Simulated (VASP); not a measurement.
# Al3Pd (Fm-3m) in VASP: notebook

The runs below take Al3Pd through relaxation of cell and atoms, single point, with PBE.

Program: VASP 6.6.1. These are calculated values, not measurements. Logs are shortened: lines on timing, memory, paths and dates and some standing lists are left out, and cuts for length are marked.

### Step 1. The cell of the first run

The structure is cubic, space group Fm-3m (No. 225). The conventional cell has a = 6.663 Å, b = 6.663 Å, c = 6.663 Å, α = 90.00°, β = 90.00°, γ = 90.00°. Al (site symmetry -43m) has 10 Al at 2.89 to 3.33 Å and 4 Pd at 2.89 Å within 3.8 Å. Within 3.8 Å of Al (site symmetry m-3m) lie 8 Al at 2.89 Å and 6 Pd at 3.33 Å. Pd (site symmetry m-3m) has 14 Al at 2.89 to 3.33 Å within 3.8 Å.

The cell was generated, and may not be a known phase.

### Step 2. Relaxation of cell and atoms, PBE

File INCAR:

```
SYSTEM = Al3Pd
ALGO     = Normal         ! electronic algorithm
EDIFF    = 1E-7           ! SCF threshold, eV
EDIFFG   = -0.04          ! ionic threshold
ENCUT    = 500            ! plane-wave cutoff, eV
GGA      = PE             ! functional
GGA_COMPAT= .FALSE.      
IBRION   = 2              ! ionic algorithm
ISIF     = 3              ! what is computed and relaxed
ISMEAR   = 0              ! smearing method
LASPH    = .TRUE.         ! aspherical terms in the spheres
LCHARG   = .FALSE.        ! write CHGCAR
LREAL    = .FALSE.        ! projectors in reciprocal space
LWAVE    = .FALSE.        ! write WAVECAR
NELM     = 120            ! most SCF steps
NELMIN   = 4            
NSW      = 90             ! ionic steps
PREC     = Accurate       ! precision mode
SIGMA    = 0.1            ! smearing width, eV
```

File KPOINTS:

```
k-points
0
G
  4 4 4
  0 0 0
```

File POSCAR:

```
Al3Pd
1.0
    0.0000000000      3.3314671800      3.3314671800
    3.3314671800      0.0000000000      3.3314671800
    3.3314671800      3.3314671800      0.0000000000
Al Pd
3 1
Direct
    0.2500000000      0.2500000000      0.2500000000
    0.7500000000      0.7500000000      0.7500000000
    0.5000000000      0.5000000000      0.5000000000
    0.0000000000      0.0000000000      0.0000000000
```

Potentials or basis: VASP PAW PBE potentials, release 64 (Al, Pd).

On the command line:

```
$ cat potpaw_PBE.64/Al/POTCAR potpaw_PBE.64/Pd/POTCAR > POTCAR
$ mpirun -np 1 vasp_std > vasp.out
```

OUTCAR:

```text
SYSTEM = Al3Pd
   EDIFF = 1E-7
   EDIFFG = -0.04
   ENCUT = 500
   GGA = PE
   IBRION = 2
   ISIF = 3
   ISMEAR = 0
   LASPH = .TRUE.
   LREAL = .FALSE.
   NELM = 120
   NELMIN = 4
   NSW = 90
   PREC = Accurate

 ion  position               nearest neighbor table
   1  0.250  0.250  0.250-   4 2.89   4 2.89   4 2.89   3 2.89   4 2.89   3 2.89   3 2.89   3 2.89
                             2 3.33   2 3.33   2 3.33   2 3.33   2 3.33   2 3.33
   2  0.750  0.750  0.750-   3 2.89   3 2.89   3 2.89   3 2.89   4 2.89   4 2.89   4 2.89   4 2.89
                             1 3.33   1 3.33   1 3.33   1 3.33   1 3.33   1 3.33
   3  0.500  0.500  0.500-   1 2.89   1 2.89   1 2.89   1 2.89   2 2.89   2 2.89   2 2.89   2 2.89
                             4 3.33   4 3.33   4 3.33   4 3.33   4 3.33   4 3.33
   4  0.000  0.000  0.000-   2 2.89   2 2.89   2 2.89   1 2.89   2 2.89   1 2.89   1 2.89   1 2.89
                             3 3.33   3 3.33   3 3.33   3 3.33   3 3.33   3 3.33

  LATTYP: Found a face centered cubic cell.
 ALAT       =     6.6629343600

  Lattice vectors:

 A1 = (   0.0000000000,   3.3314671800,   3.3314671800)
 A2 = (   3.3314671800,   0.0000000000,   3.3314671800)
 A3 = (   3.3314671800,   3.3314671800,   0.0000000000)

Analysis of symmetry for initial positions (statically):
=====================================================================
 Subroutine PRICEL returns:
 Original cell was already a primitive cell.

 Routine SETGRP: Setting up the symmetry group for a
 face centered cubic supercell.

 Subroutine GETGRP returns: Found 48 space group operations
 (whereof 48 operations were pure point group operations)
 out of a pool of 48 trial point group operations.

The static configuration has the point symmetry O_h .

Analysis of symmetry for dynamics (positions and initial velocities):
=====================================================================
 Subroutine PRICEL returns:
 Original cell was already a primitive cell.

 Routine SETGRP: Setting up the symmetry group for a
 face centered cubic supercell.

 Subroutine GETGRP returns: Found 48 space group operations
 (whereof 48 operations were pure point group operations)
 out of a pool of 48 trial point group operations.

The dynamic configuration has the point symmetry O_h .
[... 155 lines left out ...]
     3.331467180  3.331467180  0.000000000     0.150084024  0.150084024 -0.150084024

 POSITION                                       TOTAL-FORCE (eV/Angst)
 -----------------------------------------------------------------------------------
      1.66573      1.66573      1.66573         0.000000     -0.000000     -0.000000
      4.99720      4.99720      4.99720         0.000000      0.000000      0.000000
      3.33147      3.33147      3.33147        -0.000000     -0.000000      0.000000
      0.00000      0.00000      0.00000        -0.000000     -0.000000      0.000000
 -----------------------------------------------------------------------------------
    total drift:                               -0.000000      0.000000      0.000000

  FREE ENERGIE OF THE ION-ELECTRON SYSTEM (eV)
  ---------------------------------------------------
  free  energy   TOTEN  =       -16.9398841186 eV

  energy  without entropy=      -16.9277894563  energy(sigma->0) =      -16.93383679

--------------------------------------- Ionic step        2  -------------------------------------------

 number of electron      19.0000002 magnetization

 Free energy of the ion-electron system (eV)
  ---------------------------------------------------
  ext. energy  EPLUGINS =         0.00000000
  ---------------------------------------------------
  free energy    TOTEN  =       -17.30840335 eV

  energy without entropy =      -17.29778176  energy(sigma->0) =      -17.30309256

 E-fermi :   8.6852     XC(G=0): -10.9424

 val. band max:        8.5477288040   @ k =  -0.2500   0.2500   0.0000
 cond. band min:       8.7648538558   @ k =   0.0000   0.0000   0.0000
 fundamental gap:      0.2171250518
 Fermi energy:         8.6852190796

 k-point     1 :       0.0000    0.0000    0.0000
  band No.  band energies     occupation
      1      -1.9141      2.00000
      2       4.2575      2.00000
      3       4.2575      2.00000
      4       4.2575      2.00000
      5       5.1693      2.00000
      6       5.1693      2.00000
      7       8.7649      0.26008
      8       8.7649      0.26008
      9       8.7649      0.26008
     10       9.4157      0.00000
     11      10.7485      0.00000
     12      10.7485      0.00000
     13      10.7485      0.00000
[... 98 lines left out ...]
  band No.  band energies     occupation
      1       1.8456      2.00000
      2       2.2454      2.00000
      3       2.2454      2.00000
      4       3.4544      2.00000
      5       5.2863      2.00000
      6       5.3836      2.00000
      7       5.3836      2.00000
      8       5.5464      2.00000
      9       6.3372      2.00000
     10      10.7140      0.00000
     11      10.7140      0.00000
     12      10.9559      0.00000
     13      11.3394      0.00000

------------------------ aborting loop because EDIFF is reached ----------------------------------------

  FORCE on cell =-STRESS in cart. coord.  units (eV):
  Direction    XX          YY          ZZ          XY          YZ          ZX
  --------------------------------------------------------------------------------------
  -------------------------------------------------------------------------------------
  Total       -0.0821799     -0.0821799     -0.0821799     -0.0000000      0.0000000     -0.0000000
  in kB       -2.0760288     -2.0760288     -2.0760288     -0.0000000      0.0000000     -0.0000000
  external PRESSURE =      -2.0760288 kB  Pullay stress =       0.0000000 kB

 VOLUME and BASIS-vectors are now :
 -----------------------------------------------------------------------------
  energy-cutoff  :      500.00
  volume of cell :       63.42
      direct lattice vectors                 reciprocal lattice vectors
     0.000000000  3.165222647  3.165222647    -0.157966771  0.157966771  0.157966771
     3.165222647  0.000000000  3.165222647     0.157966771 -0.157966771  0.157966771
     3.165222647  3.165222647  0.000000000     0.157966771  0.157966771 -0.157966771

 POSITION                                       TOTAL-FORCE (eV/Angst)
 -----------------------------------------------------------------------------------
      1.58261      1.58261      1.58261        -0.000000     -0.000000     -0.000000
      4.74783      4.74783      4.74783        -0.000000      0.000000     -0.000000
      3.16522      3.16522      3.16522         0.000000     -0.000000      0.000000
      3.16522      3.16522      0.00000         0.000000     -0.000000      0.000000
 -----------------------------------------------------------------------------------
    total drift:                               -0.000000      0.000000      0.000000

  FREE ENERGIE OF THE ION-ELECTRON SYSTEM (eV)
  ---------------------------------------------------
  free  energy   TOTEN  =       -17.3084033465 eV

  energy  without entropy=      -17.2977817637  energy(sigma->0) =      -17.30309256

 reached required accuracy - stopping structural energy minimisation
```

Run time: 17 s. Hardware: 1 thread of Intel Xeon 8481C, shared host; peak memory 0.21 GiB.

Results:

```
Free energy                           : -17.3084 eV
Relaxed volume                        : 15.86 Å³/atom
Relaxed cell                          : a = 4.476 Å, b = 4.476 Å, c = 4.476 Å, α = 60.00°, β = 60.00°, γ = 60.00°
Space group after relaxing (to 0.1 Å) : Fm-3m (No. 225)
Energy gained by relaxing             : 92.1 meV/atom
Ionic steps                           : 2
Pressure after relaxing               : -0.2 GPa
Band gap on the k mesh                : zero (an odd number of electrons rules out a gap without spin polarisation)
```

The path:
```
step  energy change (eV)  largest force (eV/Å)  pressure (GPa)  volume (Å³)
   1              0.0000                0.0000           -8.96        73.95
   2             -0.3685                0.0000           -0.21        63.42
```

Final structure:
```yaml
crystal:
  lattice:
    - [0.00000, 3.16522, 3.16522]
    - [3.16522, 0.00000, 3.16522]
    - [3.16522, 3.16522, 0.00000]
  atoms:
    - { symbol: Al, position: [0.25000, 0.25000, 0.25000] }
    - { symbol: Al, position: [0.75000, 0.75000, 0.75000] }
    - { symbol: Al, position: [0.50000, 0.50000, 0.50000] }
    - { symbol: Pd, position: [0.00000, 0.00000, 0.00000] }
```

Levels at points of the mesh, in eV from the Fermi level:
```csv
k point,band 6,band 7,band 8,band 9,band 10,band 11,band 12,band 13
"(0.00, 0.00, 0.00)",-3.52,0.08,0.08,0.08,0.73,2.06,2.06,2.06
"(0.50, 0.00, 0.00)",-3.37,-3.29,-0.57,-0.31,-0.31,0.82,0.82,2.97
"(0.50, 0.50, 0.00)",-3.40,-3.40,-3.19,-3.06,-0.75,0.16,6.25,6.25
```

Caveat: the k points lie up to 0.43 Å⁻¹ apart in the final cell, too coarse for converged energies and pressures of a metal.

### Step 3. Single point, PBE

This run uses another cell than the first one, of 15.75 Å³/atom.

File INCAR:

```
SYSTEM = Al3Pd
ALGO = Normal
EDIFF = 1E-6
ENCUT = 500
GGA = PE
GGA_COMPAT = .False.
ISIF = 2
ISMEAR = -5
LASPH = .True.
LCHARG = .False.
LREAL = .False.
LWAVE = .False.
NBANDS = 18
NELM = 120
PREC = Accurate
SIGMA = 0.1
```

File KPOINTS:

```
k-points
0
Gamma
  12 12 12
  0 0 0
```

File POSCAR:

```
Al3Pd
1.0
    0.0000000000      3.1584652874      3.1584652874
    3.1584652874      0.0000000000      3.1584652874
    3.1584652874      3.1584652874      0.0000000000
Al Pd
3 1
Direct
    0.2500000000      0.2500000000      0.2500000000
    0.7500000000      0.7500000000      0.7500000000
    0.5000000000      0.5000000000      0.5000000000
    0.0000000000      0.0000000000      0.0000000000
```

Potentials or basis: VASP PAW PBE potentials, release 64 (Al, Pd).

On the command line:

```
$ cat potpaw_PBE.64/Al/POTCAR potpaw_PBE.64/Pd/POTCAR > POTCAR
$ mpirun -np 1 vasp_std > vasp.out
```

Wall time 54 s (1 thread of Intel Xeon 8481C, shared host); peak memory 0.25 GiB.

The run converged. Its results:

| Property | Result |
| --- | --- |
| Free energy | -17.3507 eV |
| Pressure | 0.0 GPa |
| Band gap on the k mesh | zero (an odd number of electrons rules out a gap without spin polarisation) |

Levels at points of the mesh, in eV from the Fermi level:
| k point | band 7 | band 8 | band 9 | band 10 | band 11 | band 12 | band 13 | band 14 |
| --- | --- | --- | --- | --- | --- | --- | --- | --- |
| (0.00, 0.00, 0.00) | -0.10 | -0.10 | -0.10 | 0.56 | 1.88 | 1.88 | 1.88 | 2.69 |
| (0.50, 0.00, 0.00) | -3.52 | -0.73 | -0.52 | -0.52 | 0.64 | 0.64 | 2.79 | 6.08 |
| (0.50, 0.50, 0.00) | -3.64 | -3.43 | -3.29 | -0.93 | -0.02 | 6.09 | 6.09 | 6.58 |

Caveat: tetrahedron occupations give inexact forces and stress in metals.

The gap in the log of VASP goes by the Fermi energy; the results here count the filled bands.